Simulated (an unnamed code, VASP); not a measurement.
Pt: VASP beside the unnamed code

Contents of INCAR:

```
  PREC = Accurate
  ENCUT = 520
  EDIFF = 1E-7
  ISMEAR = -1
  SIGMA = 0.05
  LREAL = F
  LASPH = T
  NELM = 150
  ALGO = Normal
  ISIF = 2
  LWAVE = F
  LCHARG = F
  ISPIN = 2
  MAGMOM = 1
  LORBIT = 11
  LMAXMIX = 4
  GGA = RE
  NBANDS = 15
```

The input KPOINTS:

```
regular mesh
0
Gamma
  22 22 22
```

The input POSCAR:

```
Pt
1.0
    0.0000000000      1.9096900943      1.9096900943
    1.9096900943      0.0000000000      1.9096900943
    1.9096900943      1.9096900943      0.0000000000
Pt
1
Direct
    0.0000000000      0.0000000000      0.0000000000
```

Input for the unnamed code:

```yaml
crystal:
  lattice:
    - [0.0, 1.9096900943, 1.9096900943]
    - [1.9096900943, 0.0, 1.9096900943]
    - [1.9096900943, 1.9096900943, 0.0]
  atoms:
    - { symbol: Pt, position: [0.0, 0.0, 0.0], spin: 1.0 }
hamiltonian:
  xc: revpbe
  pseudopotentials:
    kind: paw
    paw:
      Pt: "pseudopotentials/Pt.paw"
basis:
  ecutwfc: 420
  fft_grid_basis: typed
kpoints:
  mp_grid: { grid: [22, 22, 22], shift: [0, 0, 0] }
magnetization:
  spin_polarized: true
scf:
  occupations: { method: fermi_dirac, width: 0.05 }
output:
  stress: true
```

Alike in both runs: task single point; functional revPBE; k mesh 22 × 22 × 22; occupations fermi-dirac, width 0.05 eV; collinear spin.

|  | VASP | unnamed code |
| --- | --- | --- |
| version | VASP 6.6.1 | unnamed code |
| potentials or method | VASP PAW PBE potentials, release 64 (Pt) | plane waves (420 eV) with PAW, scalar-relativistic |
| plane-wave cutoff (eV) | 520 | 420 |
| valence electrons in the cell | 10 | 18 |

```csv
,VASP,unnamed code,unnamed code less VASP
net moment per atom (μB),0.00,0.00,0.000
```

VASP's potentials were made for PBE, not for revPBE. VASP's potentials hold 10 valence electrons a cell and the unnamed code's 18, so a difference there can come from the potentials and not from the codes. The unnamed code's warnings: seeded moment not kept.

Neither program's run includes spin-orbit coupling.
